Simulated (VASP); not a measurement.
Write the native input for VASP 6.6.1 that does the following.

| Item | Value |
| --- | --- |
| Task | single point |
| Functional | LDA |
| Potentials or basis | VASP PAW LDA potentials, release 64 (Ta_pv, N) |
| Cutoff | 600 eV |
| k mesh | 18 × 18 × 14 |
| Occupations | fermi-dirac, width 0.15 eV |
| Spin | no spin polarisation |
| Dipole correction | no |
| Further INCAR settings | ALGO = Normal; EDIFF = 1e-06; NBANDS = 15 |

The structure of TaN lies in POSCAR:

```
TaN
1.0
    2.9068983749      0.0000000000      0.0000000000
   -1.4534491874      2.5174478389      0.0000000000
    0.0000000000      0.0000000000      2.8508655658
Ta N
1 1
Direct
    0.3333333333      0.6666666667      0.5000000000
    0.0000000000      0.0000000000      0.0000000000
```

These files were run (other wordings do the same):

INCAR

```
  PREC = Accurate
  ENCUT = 600
  EDIFF = 1E-6
  ISMEAR = -1
  SIGMA = 0.15
  LREAL = F
  LASPH = T
  NELM = 120
  ALGO = Normal
  ISIF = 2
  LWAVE = F
  LCHARG = F
  NBANDS = 15
  GGA_COMPAT = F
```

KPOINTS

```
regular mesh
0
Gamma
  18 18 14
```

Potentials or basis: VASP PAW LDA potentials, release 64 (Ta_pv, N).

The run is started by

```console
$ cat potpaw_LDA.64/Ta_pv/POTCAR potpaw_LDA.64/N/POTCAR > POTCAR
$ mpirun -np 1 vasp_std > vasp.out
```

Results of the run:

```json
{"Pressure": "2.0 GPa", "Band gap on the k mesh": "zero (bands 8 and 9 overlap by 0.38 eV)"}
```

Caveat: spin-orbit coupling is left out, which moves the levels of the heavy elements.

Run time: 110 s on 1 thread of Intel Xeon 8259CL, on a shared host, peak memory 0.22 GiB.
